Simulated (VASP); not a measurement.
# InSb in VASP: further runs

Runs on InSb. Level: PBE+D3(BJ). Tasks: single point.

Program: VASP 6.6.1. These are calculated values, not measurements. Logs are shortened: lines on timing, memory, paths and dates and some standing lists are left out, and cuts for length are marked.

## Step 1: The cell of the first run

The cell holds a slab with vacuum, 2 atoms: a = 4.878 Å, b = 4.878 Å, c = 28.000 Å, α = 90.00°, β = 90.00°, γ = 120.00°.

## Step 2: Single point, PBE+D3(BJ)

Contents of INCAR:

```
PREC = Accurate
ENCUT = 400
EDIFF = 1E-6
ISMEAR = 0
SIGMA = 0.02
LREAL = False
LASPH = True
NELM = 120
ALGO = Normal
ISIF = 2
LWAVE = False
LCHARG = True
LDIPOL = True
IDIPOL = 3
DIPOL = 0.5 0.5 0.500
GGA = PE
IVDW = 12
LELF = True
LVHAR = True
LVACPOTAV = True
NBANDS = 16
GGA_COMPAT = False
NELMDL = -8
```

Contents of KPOINTS:

```
regular mesh
0
Gamma
  9 9 1
```

Contents of POSCAR:

```
InSb
1.0
    4.8780000000      0.0000000000      0.0000000000
   -2.4390000000      4.2244719196      0.0000000000
    0.0000000000      0.0000000000     28.0000000000
In Sb
1 1
Direct
    0.3333333333      0.6666666667      0.5118571429
    0.6666666667      0.3333333333      0.4881428571
```

Potentials or basis: VASP PAW PBE potentials, release 64 (In_d, Sb).

Started as:

```bash
$ cat potpaw_PBE.64/In_d/POTCAR potpaw_PBE.64/Sb/POTCAR > POTCAR
$ mpirun -np 1 vasp_std > vasp.out
```

OUTCAR:

```text
PREC = Accurate
   ENCUT = 400
   EDIFF = 1E-6
   ISMEAR = 0
   LREAL = False
   LASPH = True
   NELM = 120
   ISIF = 2
   GGA = PE
   IVDW = 12
   NELMDL = -8
 IVDW          = 12

 ion  position               nearest neighbor table
   1  0.333  0.667  0.512-   2 2.89   2 2.89   2 2.89
   2  0.667  0.333  0.488-   1 2.89   1 2.89   1 2.89

  LATTYP: Found a hexagonal cell.
 ALAT       =     4.8780000000
 C/A-ratio  =     5.7400574006

  Lattice vectors:

 A1 = (   4.8780000000,   0.0000000000,   0.0000000000)
 A2 = (  -2.4390000000,   4.2244719196,   0.0000000000)
 A3 = (   0.0000000000,   0.0000000000,  28.0000000000)

Analysis of symmetry for initial positions (statically):
=====================================================================
 Subroutine PRICEL returns:
 Original cell was already a primitive cell.

 Routine SETGRP: Setting up the symmetry group for a
 hexagonal supercell.

 Subroutine GETGRP returns: Found  6 space group operations
 (whereof  6 operations were pure point group operations)
 out of a pool of 24 trial point group operations.

The static configuration has the point symmetry C_3v.

Analysis of symmetry for dynamics (positions and initial velocities):
=====================================================================
 Subroutine PRICEL returns:
 Original cell was already a primitive cell.

 Routine SETGRP: Setting up the symmetry group for a
 hexagonal supercell.

 Subroutine GETGRP returns: Found  6 space group operations
 (whereof  6 operations were pure point group operations)
 out of a pool of 24 trial point group operations.

The dynamic configuration has the point symmetry C_3v.

 Subroutine INISYM returns: Found  6 space group operations
 (whereof  6 operations are pure point group operations),
 and found     1 'primitive' translations

----------------------------------------------------------------------------------------

                                     Primitive cell

  volume of cell :     576.9953

  direct lattice vectors                    reciprocal lattice vectors
     4.878000000  0.000000000  0.000000000     0.205002050  0.118357989  0.000000000
    -2.439000000  4.224471920  0.000000000     0.000000000  0.236715978  0.000000000
     0.000000000  0.000000000 28.000000000     0.000000000  0.000000000  0.035714286

  length of vectors
     4.878000000  4.878000000 28.000000000     0.236715978  0.236715978  0.035714286

  position of ions in fractional coordinates (direct lattice)
     0.333333333  0.666666667  0.511857143
     0.666666667  0.333333333  0.488142857

  ion indices of the primitive-cell ions
   primitive index   ion index
                 1           1
                 2           2

----------------------------------------------------------------------------------------

 KPOINTS: regular mesh

Automatic generation of k-mesh.
 Grid dimensions read from file:
 generate k-points for:    9    9    1

 Generating k-lattice:

  Cartesian coordinates                     Fractional coordinates (reciprocal lattice)
     0.022778006  0.013150888  0.000000000     0.111111111  0.000000000  0.000000000
     0.000000000  0.026301775  0.000000000     0.000000000  0.111111111  0.000000000
     0.000000000  0.000000000  0.035714286     0.000000000  0.000000000  1.000000000

  Length of vectors
     0.026301775  0.026301775  0.035714286

  Shift w.r.t. Gamma in fractional coordinates (k-lattice)
     0.000000000  0.000000000  0.000000000

 Subroutine IBZKPT returns following result:
 ===========================================

 Found     12 irreducible k-points:

 Following reciprocal coordinates:
            Coordinates               Weight
  0.000000  0.000000  0.000000      1.000000
  0.111111 -0.000000  0.000000      6.000000
  0.222222 -0.000000  0.000000      6.000000
  0.333333 -0.000000  0.000000      6.000000
  0.444444 -0.000000  0.000000      6.000000
  0.111111  0.111111  0.000000      6.000000
  0.222222  0.111111  0.000000     12.000000
  0.333333  0.111111  0.000000     12.000000
  0.444444  0.111111  0.000000      6.000000
  0.222222  0.222222  0.000000      6.000000
  0.333333  0.222222  0.000000     12.000000
  0.333333  0.333333  0.000000      2.000000
   k-points           NKPTS =     12   k-points in BZ     NKDIM =     12   number of bands    NBANDS=     16
   number of dos      NEDOS =    301   number of ions     NIONS =      2
   total plane-waves  NPLWV = 196608
   dimension x,y,z NGX =    32 NGY =   32 NGZ =  192
   dimension x,y,z NGXF=    64 NGYF=   64 NGZF=  384
   ions per type =               1   1
   NGX,Y,Z   is equivalent  to a cutoff of  10.91, 10.91, 11.40 a.u.
   NGXF,Y,Z  is equivalent  to a cutoff of  21.81, 21.81, 22.80 a.u.
 SYSTEM =  unknown system
   PREC   = accura    normal or accurate (medium, high low for compatibility)
   ISTART =      0    job   : 0-new  1-cont  2-samecut
   ICHARG =      2    charge: 1-file 2-atom 10-const
   ISPIN  =      1    spin polarized calculation?
   LNONCOLLINEAR =      F non collinear calculations
   LSORBIT =      F    spin-orbit coupling
   LASPH  =      T    aspherical Exc in radial PAW
   ENCUT  =  400.0 eV  29.40 Ry    5.42 a.u.   7.95  7.95 45.66*2*pi/ulx,y,z
   NELM   =    120;   NELMIN=  2; NELMDL= -8     # of ELM steps
   EDIFF  = 0.1E-05   stopping-criterion for ELM
   LREAL  =      F    real-space projection
   EDIFFG = 0.1E-04   stopping-criterion for IOM
   NSW    =      0    number of steps for IOM
   IBRION =     -1    ionic relax: 0-MD 1-quasi-New 2-CG
   NFREE  =      0    steps in history (QN), initial steepest desc. (CG)
   ISIF   =      2    stress and relaxation
   ISYM   =      2    0-nonsym 1-usesym 2-fastsym
   POTIM  = 0.5000    time-step for ionic-motion
   TEBEG  =    0.0;   TEEND  =   0.0 temperature during run
   PSTRESS=    0.0 pullay stress
   NELECT =      18.0000    total number of electrons
   NUPDOWN=      -1.0000    fix difference up-down
   EMIN   =  10.00;   EMAX   =-10.00  energy-range for DOS
   EFERMI =   0.00;   METHOD = LEGACY
   ISMEAR =     0;   SIGMA  =   0.02  broadening in eV -4-tet -1-fermi 0-gaus
   EFERMI_NEDOS =   21; number of points for ismear=-14 and -15
   IALGO  =     38    algorithm
   IMIX   =      4    mixing-type and parameters
     AMIX     =   0.40;   BMIX     =  1.00
     AMIX_MAG =   1.60;   BMIX_MAG =  1.00
  volume/ion in A,a.u.               =     288.50      1946.88
  Fermi-wavevector in a.u.,A,eV,Ry     =   0.515357  0.973884  3.613611  0.265593
  Thomas-Fermi vector in A             =   1.530763
   LORBIT       =      0    0 simple, 1 ext, 2 COOP (PROOUT), +10 PAW based schemes
   GGA     = PE    functional components
   LHFCALC =     F    Hartree Fock is set to
   AEXX    =    0.0000 exact exchange contribution
   IVDW    =    12    specifies the selected vdW correction
   LEPSILON=     F    determine dielectric tensor
   LRPA    =     F    only Hartree local field effects (RPA)
 non-spin polarized calculation
 Gauss-broadening in eV      SIGMA  =   0.02
  energy-cutoff  :      400.00
  volume of cell :      577.00
 maximum number of plane-waves:     10554
 NGX is ok and might be reduce to    32
   NGX = 15   NGY = 15   NGZ = 91

 dipolmoment           0.000000      0.000000      0.000001 electrons x Angstroem

 number of electron      18.0000003 magnetization

 dipolmoment           0.000000      0.000000     -0.063664 electrons x Angstroem

 Free energy of the ion-electron system (eV)
  ---------------------------------------------------
  ext. energy  EPLUGINS =         0.00000000
  ---------------------------------------------------
  free energy    TOTEN  =        -6.11482028 eV

  energy without entropy =       -6.11461460  energy(sigma->0) =       -6.11471744

 E-fermi :  -3.6769     XC(G=0):  -1.5334

 val. band max:       -3.6958535614   @ k =   0.3333   0.3333   0.0000
 cond. band min:      -3.6640261161   @ k =   0.0000   0.0000   0.0000
 fundamental gap:      0.0318274454
 Fermi energy:        -3.6769276808

 k-point     1 :       0.0000    0.0000    0.0000
  band No.  band energies     occupation
      1     -17.9957      2.00000
      2     -17.9310      2.00000
      3     -17.9310      2.00000
      4     -17.8634      2.00000
      5     -17.8634      2.00000
      6     -12.7090      2.00000
[... 8 lines left out ...]
     15       1.0312      0.00000
     16       1.2532      0.00000

 k-point     2 :       0.1111   -0.0000    0.0000
  band No.  band energies     occupation
      1     -17.9936      2.00000
      2     -17.9326      2.00000
      3     -17.9310      2.00000
      4     -17.8647      2.00000
      5     -17.8614      2.00000
      6     -12.6352      2.00000
[... 8 lines left out ...]
     15       1.1010      0.00000
     16       1.3016      0.00000

 k-point     3 :       0.2222   -0.0000    0.0000
  band No.  band energies     occupation
      1     -17.9883      2.00000
      2     -17.9367      2.00000
      3     -17.9309      2.00000
      4     -17.8679      2.00000
      5     -17.8562      2.00000
      6     -12.4273      2.00000
[... 8 lines left out ...]
     15       1.3365      0.00000
     16       1.5502      0.00000

 k-point     4 :       0.3333   -0.0000    0.0000
  band No.  band energies     occupation
      1     -17.9817      2.00000
      2     -17.9420      2.00000
      3     -17.9310      2.00000
      4     -17.8714      2.00000
      5     -17.8502      2.00000
      6     -12.1384      2.00000
[... 8 lines left out ...]
     15       1.9917      0.00000
     16       2.0589      0.00000
[... 96 lines left out ...]
 k-point    10 :       0.2222    0.2222    0.0000
  band No.  band energies     occupation
      1     -17.9777      2.00000
      2     -17.9443      2.00000
      3     -17.9318      2.00000
      4     -17.8722      2.00000
      5     -17.8487      2.00000
      6     -11.9904      2.00000
[... 8 lines left out ...]
     15       2.1767      0.00000
     16       2.3935      0.00000

 k-point    11 :       0.3333    0.2222    0.0000
  band No.  band energies     occupation
      1     -17.9727      2.00000
      2     -17.9480      2.00000
      3     -17.9323      2.00000
      4     -17.8736      2.00000
      5     -17.8464      2.00000
      6     -11.7904      2.00000
[... 8 lines left out ...]
     15       2.7702      0.00000
     16       2.8778      0.00000

 k-point    12 :       0.3333    0.3333    0.0000
  band No.  band energies     occupation
      1     -17.9700      2.00000
      2     -17.9497      2.00000
      3     -17.9327      2.00000
      4     -17.8739      2.00000
      5     -17.8461      2.00000
      6     -11.7148      2.00000
[... 8 lines left out ...]
     15       2.5331      0.00000
     16       2.7793      0.00000

------------------------ aborting loop because EDIFF is reached ----------------------------------------

 Edisp (eV)   -0.25086

 E8    (eV) :    -0.1277

  FORCE on cell =-STRESS in cart. coord.  units (eV):
  Direction    XX          YY          ZZ          XY          YZ          ZX
  --------------------------------------------------------------------------------------
  -------------------------------------------------------------------------------------
  Total      -2.13523    -2.13523    -0.01464     0.00000     0.00000    -0.00000
  in kB      -5.92901    -5.92901    -0.04064     0.00000     0.00000    -0.00000
  external pressure =       -3.97 kB  Pullay stress =        0.00 kB

 VOLUME and BASIS-vectors are now :
 -----------------------------------------------------------------------------
  energy-cutoff  :      400.00
  volume of cell :      577.00
      direct lattice vectors                 reciprocal lattice vectors
     4.878000000  0.000000000  0.000000000     0.205002050  0.118357989  0.000000000
    -2.439000000  4.224471920  0.000000000     0.000000000  0.236715978  0.000000000
     0.000000000  0.000000000 28.000000000     0.000000000  0.000000000  0.035714286

 POSITION                                       TOTAL-FORCE (eV/Angst)
 -----------------------------------------------------------------------------------
     -0.00000      2.81631     14.33200        -0.000000      0.000000      0.006355
      2.43900      1.40816     13.66800         0.000000     -0.000000     -0.006355
 -----------------------------------------------------------------------------------
    total drift:                               -0.000001      0.000001     -0.000647

  FREE ENERGIE OF THE ION-ELECTRON SYSTEM (eV)
  ---------------------------------------------------
  free  energy   TOTEN  =        -6.3656783257 eV

  energy  without entropy=       -6.3654726505  energy(sigma->0) =       -6.36557549

 vacuum level on the upper side and lower side of the slab         0.850         1.409
```

Run time: 83 s. Hardware: 1 thread of Intel Xeon 8481C, shared host; peak memory 0.48 GiB.

What came out:

- Free energy: -6.3657 eV
- Largest force: 0.006 eV/Å
- Band gap on the k mesh: 0.03 eV (least direct gap 0.32 eV)
- Dispersion energy per atom: -0.125 eV

Forces in eV/Å, atoms in the order of the input:
```
In   0.000  0.000  0.006
Sb   0.000  0.000 -0.006
```

Levels at points of the mesh, in eV from the valence-band top:
```
           k point  band 5  band 6  band 7  band 8  band 9  band 10  band 11  band 12  band 13  band 14
(0.00, 0.00, 0.00)  -14.17   -9.01   -2.22   -0.28   -0.28     0.03     3.03     3.76     3.76     4.56
```

Caveat: semilocal functionals underestimate gaps, and a narrow one can read as zero; spin-orbit coupling is left out, which moves the levels of the heavy elements.

## Step 3: Single point, PBE+D3(BJ)

This run uses another cell than the first one.

Contents of INCAR:

```
PREC = Accurate
ENCUT = 400
EDIFF = 1E-6
ISMEAR = 0
SIGMA = 0.02
LREAL = F
LASPH = T
NELM = 120
ALGO = Normal
ISIF = 2
LWAVE = F
LCHARG = F
LDIPOL = T
IDIPOL = 3
DIPOL = 0.5 0.5 0.500
GGA = PE
IVDW = 12
NBANDS = 16
GGA_COMPAT = F
NELMDL = -8
```

Contents of KPOINTS:

```
Automatic mesh
0
Gamma
  9 9 1
```

Contents of POSCAR:

```
InSb
1.0
    4.6540000000      0.0000000000      0.0000000000
   -2.3270000000      4.0304822292      0.0000000000
    0.0000000000      0.0000000000     28.0000000000
In Sb
1 1
Direct
    0.3333333333      0.6666666667      0.5029642857
    0.6666666667      0.3333333333      0.4970357143
```

Potentials or basis: VASP PAW PBE potentials, release 64 (In_d, Sb).

Started as:

```bash
$ cat potpaw_PBE.64/In_d/POTCAR potpaw_PBE.64/Sb/POTCAR > POTCAR
$ mpirun -np 1 vasp_std > vasp.out
```

Wall time 2.8 min (1 thread of Intel Xeon (Emerald Rapids), shared host); peak memory 0.42 GiB.

Results (log left out):

| Property | Result |
| --- | --- |
| Free energy | -6.2791 eV |
| Largest force | 0.256 eV/Å |
| Band gap on the k mesh | zero (bands 9 and 10 overlap by 0.43 eV) |
| Dispersion energy per atom | -0.142 eV |

Forces in eV/Å, atoms in the order of the input:
```
In   0.000  0.000  0.256
Sb   0.000  0.000 -0.256
```

Levels at points of the mesh, in eV from the Fermi level:
```
           k point  band 6  band 7  band 8  band 9  band 10  band 11  band 12  band 13
(0.00, 0.00, 0.00)   -9.84   -1.72   -0.67   -0.67    -0.43     3.68     3.74     3.74
```

Caveat: spin-orbit coupling is left out, which moves the levels of the heavy elements.

The gap in the log of VASP goes by the Fermi energy; the results here count the filled bands.